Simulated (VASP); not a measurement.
## Bi: single point with LDA

The system is Bi.

```
Bi
1.0
    -1.75176    1.75176    1.75176
     1.75176   -1.75176    1.75176
     1.75176    1.75176   -1.75176
Bi
1
Direct
  0.00000 0.00000 0.00000
```

This isn't the form of Bi at room conditions, which is rhombohedral.

```json
{
  "Program": "VASP 6.6.1",
  "Task": "single point",
  "Functional": "LDA",
  "Potentials or basis": "VASP PAW LDA potentials, release 64 (Bi_d)",
  "Cutoff": "500 eV",
  "k mesh": "16 × 16 × 16",
  "Occupations": "gaussian, width 0.1 eV",
  "Spin": "no spin polarisation",
  "Dipole correction": "no",
  "Further INCAR settings": "ALGO = Normal; EDIFF = 1e-06; NBANDS = 14"
}
```

| Property | Result |
| --- | --- |
| Pressure | 41.2 GPa |
| Band gap on the k mesh | zero (an odd number of electrons rules out a gap without spin polarisation) |

Levels at points of the mesh, in eV from the Fermi level:
| k point | band 6 | band 7 | band 8 | band 9 | band 10 | band 11 |
| --- | --- | --- | --- | --- | --- | --- |
| (0.00, 0.00, 0.00) | -16.81 | 8.34 | 8.34 | 8.34 | 10.29 | 10.29 |
| (0.50, 0.00, 0.00) | -11.12 | -7.61 | 2.33 | 4.21 | 7.83 | 8.90 |
| (0.50, 0.50, 0.50) | -6.84 | -2.81 | -2.81 | -2.81 | 3.38 | 3.38 |

It took 22 s on 1 thread of Intel Xeon 8481C, with other jobs on the host, peak memory 0.15 GiB.

Caveat: the cell stands under pressure; spin-orbit coupling is left out, which moves the levels of the heavy elements.
